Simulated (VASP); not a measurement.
A run of VASP 6.6.1 is set up as follows.

The input INCAR:

```
  PREC = Accurate
  ENCUT = 520
  EDIFF = 1E-8
  ISMEAR = 0
  SIGMA = 0.05
  LREAL = F
  LASPH = T
  NELM = 60
  ALGO = Normal
  ISIF = 2
  LWAVE = F
  LCHARG = F
  LEFG = T
  NBANDS = 24
```

KPOINTS

```
regular mesh
0
Gamma
  16 16 16
```

Contents of POSCAR:

```
TaAs
1.0
   -1.7024917476      1.7024917476      5.7554287865
    1.7024917476     -1.7024917476      5.7554287865
    1.7024917476      1.7024917476     -5.7554287865
Ta As
2 2
Direct
    0.5002991926      1.0002991926      0.5000000000
    0.7502991926      0.7502991926      0.0000000000
    0.0823002274      0.5823002274      0.5000000000
    0.3323002274      0.3323002274      0.0000000000
```

Potentials or basis: VASP PAW LDA potentials, release 64 (Ta_pv, As).

Run with:

```console
$ cat potpaw_LDA.64/Ta_pv/POTCAR potpaw_LDA.64/As/POTCAR > POTCAR
$ mpirun -np 1 vasp_std > vasp.out
```

(1) What does it give for the band gap on the k mesh?

(2) Predict the largest force.

(3) Predict the pressure.

Answers

(1) zero (bands 16 and 17 overlap by 0.05 eV).

(2) 0.008 eV/Å.

(3) 1.2 GPa.

Caveat: without QUAD_EFG the Cq values of the log hold for a quadrupole moment of 1 mb, not for the nuclei; spin-orbit coupling is left out, which moves the levels of the heavy elements.

Time and hardware: the VASP run behind this (4 atoms in its input) took 18 min (wall time) on one MPI rank of Intel Xeon Platinum 8488C (Sapphire Rapids). The host was shared with other jobs, which can slow a run.
